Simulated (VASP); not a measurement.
# CdF2 (I4/mmm) in VASP: further runs, part 2 of 2

VASP 6.6.1. Earlier steps stand in the parts before.

## 3. Single point, r2SCAN (strain -0.030 along x and y, -0.015 along z)

The input, POSCAR:

```
CdF2
1.0
    0.0000000000      2.6131800000      2.6535900000
    2.6131800000      0.0000000000      2.6535900000
    2.6131800000      2.6131800000      0.0000000000
Cd F
1 2
Direct
    0.0000000000      0.0000000000      0.0000000000
    0.2500000000      0.2500000000      0.2500000000
    0.7500000000      0.7500000000      0.7500000000
```

The input, INCAR.step1:

```
SYSTEM = CdF2
PREC = Accurate
ENCUT = 770
ISMEAR = 0
SIGMA = 0.05
LREAL = .FALSE.
LASPH = .TRUE.
NELM = 120
NBANDS = 24
GGA = PE
ALGO = Normal
EDIFF = 1E-5
LWAVE = .TRUE.
LCHARG = .FALSE.
GGA_COMPAT = .FALSE.
```

The input, INCAR.step2:

```
SYSTEM = CdF2
PREC = Accurate
ENCUT = 770
EDIFF = 1E-6
ISMEAR = 0
SIGMA = 0.05
LREAL = .FALSE.
LASPH = .TRUE.
NELM = 120
ALGO = Normal
ISIF = 2
LWAVE = .FALSE.
LCHARG = .FALSE.
METAGGA = R2SCAN
LMIXTAU = .TRUE.
NBANDS = 24
ISTART = 1
GGA_COMPAT = .FALSE.
```

The input, KPOINTS:

```
Automatic mesh
0
G
  8 8 8
  0 0 0
```

Potentials or basis: VASP PAW PBE potentials, release 64 (Cd_sv_GW, F).

Started as:

```sh
$ cat potpaw_PBE.64/Cd_sv_GW/POTCAR potpaw_PBE.64/F/POTCAR > POTCAR
$ cp INCAR.step1 INCAR
$ mpirun -np 1 vasp_std > vasp.out
$ cp INCAR.step2 INCAR
$ mpirun -np 1 vasp_std > vasp.out
```

OUTCAR:

```text
SYSTEM = CdF2
   PREC = Accurate
   ENCUT = 770
   EDIFF = 1E-6
   ISMEAR = 0
   LREAL = .FALSE.
   LASPH = .TRUE.
   NELM = 120
   ISIF = 2
   METAGGA = R2SCAN
   ISTART = 1

 ion  position               nearest neighbor table
   1  0.000  0.000  0.000-   3 2.27   2 2.27   3 2.27   2 2.27   3 2.27   3 2.27   2 2.27   2 2.27

   2  0.250  0.250  0.250-   1 2.27   1 2.27   1 2.27   1 2.27
   3  0.750  0.750  0.750-   1 2.27   1 2.27   1 2.27   1 2.27

  LATTYP: Found a body centered tetragonal cell.
 ALAT       =     3.6955945969
 C/A-ratio  =     1.4360828443

  Lattice vectors:

 A1 = (  -2.6131800000,   0.0000000000,   2.6535900000)
 A2 = (   2.6131800000,   0.0000000000,   2.6535900000)
 A3 = (   0.0000000000,   2.6131800000,  -2.6535900000)

Analysis of symmetry for initial positions (statically):
=====================================================================
 Subroutine PRICEL returns:
 Original cell was already a primitive cell.

 Routine SETGRP: Setting up the symmetry group for a
 body centered tetragonal supercell.

[... 160 lines left out ...]

 Free energy of the ion-electron system (eV)
  ---------------------------------------------------
  ext. energy  EPLUGINS =         0.00000000
  ---------------------------------------------------
  free energy    TOTEN  =       -33.75705269 eV

  energy without entropy =      -33.75705269  energy(sigma->0) =      -33.75705269

 E-fermi :   1.3740     XC(G=0): -11.6692

 val. band max:        0.8399652194   @ k =  -0.2500   0.2500   0.5000
 cond. band min:       4.8983497801   @ k =   0.0000   0.0000   0.0000
 fundamental gap:      4.0583845607
 Fermi energy:         1.3739887252

 k-point     1 :       0.0000    0.0000    0.0000
  band No.  band energies     occupation
      1    -100.0074      2.00000
      2     -60.2171      2.00000
      3     -60.2171      2.00000
      4     -60.2105      2.00000
      5     -21.5529      2.00000
      6     -20.2723      2.00000
[... 637 lines left out ...]
     23      21.5066      0.00000
     24      23.3254      0.00000

 [... further k-points ...]
[... 5 lines left out ...]
  --------------------------------------------------------------------------------------
  -------------------------------------------------------------------------------------
  Total        2.3773161      2.3773161      1.9545521      0.0000000     -0.0000000      0.0000000
  in kB      105.0981429    105.0981429     86.4082799      0.0000000     -0.0000000      0.0000000
  external PRESSURE =      98.8681886 kB  Pullay stress =       0.0000000 kB

 VOLUME and BASIS-vectors are now :
 -----------------------------------------------------------------------------
  energy-cutoff  :      770.00
  volume of cell :       36.24
      direct lattice vectors                 reciprocal lattice vectors
     0.000000000  2.613180000  2.653590000    -0.191337757  0.191337757  0.188423984
     2.613180000  0.000000000  2.653590000     0.191337757 -0.191337757  0.188423984
     2.613180000  2.613180000  0.000000000     0.191337757  0.191337757 -0.188423984

 POSITION                                       TOTAL-FORCE (eV/Angst)
 -----------------------------------------------------------------------------------
      0.00000      0.00000      0.00000        -0.000000      0.000000     -0.000000
      1.30659      1.30659      1.32679        -0.000000     -0.000000      0.000000
      3.91977      3.91977      3.98039         0.000000      0.000000      0.000000
 -----------------------------------------------------------------------------------
    total drift:                               -0.000000      0.000000      0.000000

  FREE ENERGIE OF THE ION-ELECTRON SYSTEM (eV)
  ---------------------------------------------------
  free  energy   TOTEN  =       -33.7570526898 eV

  energy  without entropy=      -33.7570526898  energy(sigma->0) =      -33.75705269
```

OSZICAR.step1:

```text
N       E                     dE             d eps       ncg     rms          rms(c)
DAV:   1     0.698235571004E+03    0.69824E+03   -0.24447E+04  2880   0.254E+03
DAV:   2     0.520055760604E+02   -0.64623E+03   -0.59044E+03  2848   0.739E+02
DAV:   3    -0.102809265118E+02   -0.62287E+02   -0.61518E+02  4376   0.256E+02
DAV:   4    -0.123002080271E+02   -0.20193E+01   -0.20187E+01  3280   0.477E+01
DAV:   5    -0.123903877418E+02   -0.90180E-01   -0.90178E-01  4304   0.984E+00    0.143E+01
DAV:   6    -0.107872849254E+02    0.16031E+01   -0.37037E+00  4152   0.449E+01    0.117E+01
DAV:   7    -0.107991270374E+02   -0.11842E-01   -0.43288E-01  2984   0.695E+00    0.768E+00
DAV:   8    -0.107997106192E+02   -0.58358E-03   -0.10902E-01  4120   0.635E+00    0.145E+00
DAV:   9    -0.107924701981E+02    0.72404E-02   -0.34694E-02  4416   0.506E+00    0.429E-01
DAV:  10    -0.107923073206E+02    0.16288E-03   -0.27185E-03  4192   0.899E-01    0.166E-01
DAV:  11    -0.107923787624E+02   -0.71442E-04   -0.33793E-04  4208   0.515E-01    0.184E-02
DAV:  12    -0.107923841571E+02   -0.53947E-05   -0.40653E-05  3352   0.649E-02
   1 F= -.10792384E+02 E0= -.10792384E+02  d E =-.267661E-11
```

Wall time 3.2 min (1 thread of Intel Xeon 6975P-C (Granite Rapids), shared host); peak memory 0.29 GiB.

Results:

| Quantity | Value |
| --- | --- |
| Free energy | -33.7571 eV |
| Pressure | 9.9 GPa |
| Band gap on the k mesh | 4.06 eV (least direct gap 4.44 eV) |

Stress tensor (GPa, compression positive):
```
10.51  0.00  0.00
 0.00 10.51  0.00
 0.00  0.00  8.64
```

Levels at points of the mesh, in eV from the valence-band top:
```
           k point  band 14  band 15  band 16  band 17  band 18  band 19  band 20  band 21
(0.00, 0.00, 0.00)    -1.17    -0.43    -0.43    -0.38     4.06    13.96    13.96    13.99
(0.50, 0.00, 0.00)    -2.19    -2.15    -0.36    -0.36     8.63     9.92    16.25    16.39
(0.50, 0.50, 0.00)    -3.17    -0.77    -0.10    -0.10     9.58    11.06    12.37    16.06
(0.50, 0.00, 0.50)    -3.12    -0.67    -0.14    -0.09     9.55    11.00    12.38    15.89
```

Caveat: the cell differs from its parent crystal (strain -0.030 along x and y, -0.015 along z); the cell stands under pressure; the PAW data sets were made with another functional, which shifts forces and pressure a little. A k mesh can miss the band edges.
